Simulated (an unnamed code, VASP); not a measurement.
One calculation of Ti3Al5, two programs

```
CELL_PARAMETERS angstrom
4.09320 0.00000 0.00000
0.00000 4.09320 0.00000
0.00000 0.00000 7.90869
ATOMIC_POSITIONS crystal
Ti 0.00000 0.00000 0.50000
Ti 0.50000 0.50000 0.00000
Ti 0.50000 0.50000 0.50000
Al 0.00000 0.50000 0.25133
Al 0.00000 0.50000 0.74867
Al 0.50000 0.00000 0.25133
Al 0.50000 0.00000 0.74867
Al 0.00000 0.00000 0.00000
```

Change from the starting cell: strain +0.050 along x and y, -0.050 along z, atoms carried along.

Alike in both runs: task single point; functional r2SCAN; k mesh 10 × 10 × 6; occupations gaussian, width 0.15 eV; no spin polarisation.

```csv
,VASP,unnamed code
version,VASP 6.6.1,unnamed code
potentials or method,"VASP PAW PBE potentials, release 64 (Ti_sv, Al)","scalar-relativistic, plane waves, PAW"
plane-wave cutoff (eV),520,500
valence electrons in the cell,51,51
```

```csv
,VASP,unnamed code,unnamed code less VASP
gap on the k mesh at the Fermi level (eV),none,none,-
pressure (GPa),-4.7,-4.7,-0.01
"traceless stress, the component that is largest in VASP (GPa)",6.33,6.34,+0.004
rms of the force components (eV/Å),0.041,0.046,+0.0048
```

VASP's potentials were made for PBE, not for r2SCAN. Atom by atom the forces differ by 0.005 eV/Å (rms over components). A gap of «none» marks a metal or a gap that the smearing closes. The functional is the same, so the differences come from potentials, cutoffs and numerics.

Run times:

|  | VASP | unnamed code |
| --- | --- | --- |
| wall time | not given | 12 s |
| run on | 1 core | 2 threads |
| processor | Intel Xeon 6975P-C (Granite Rapids) | Intel Xeon 6975P-C (Granite Rapids) |
| launch command | `mpirun -np 1 vasp_std > vasp.out` | `dft run input.yaml --threads 2 --pin off --max-ram 5120MiB --backend cpu --events-out ev --progress --plain --runs-dir out` |

Each run was timed once on a host shared with other jobs, which can slow it. A run may also have computed things that aren't shown. The unnamed code was a development build. These times show the scale of the cost.
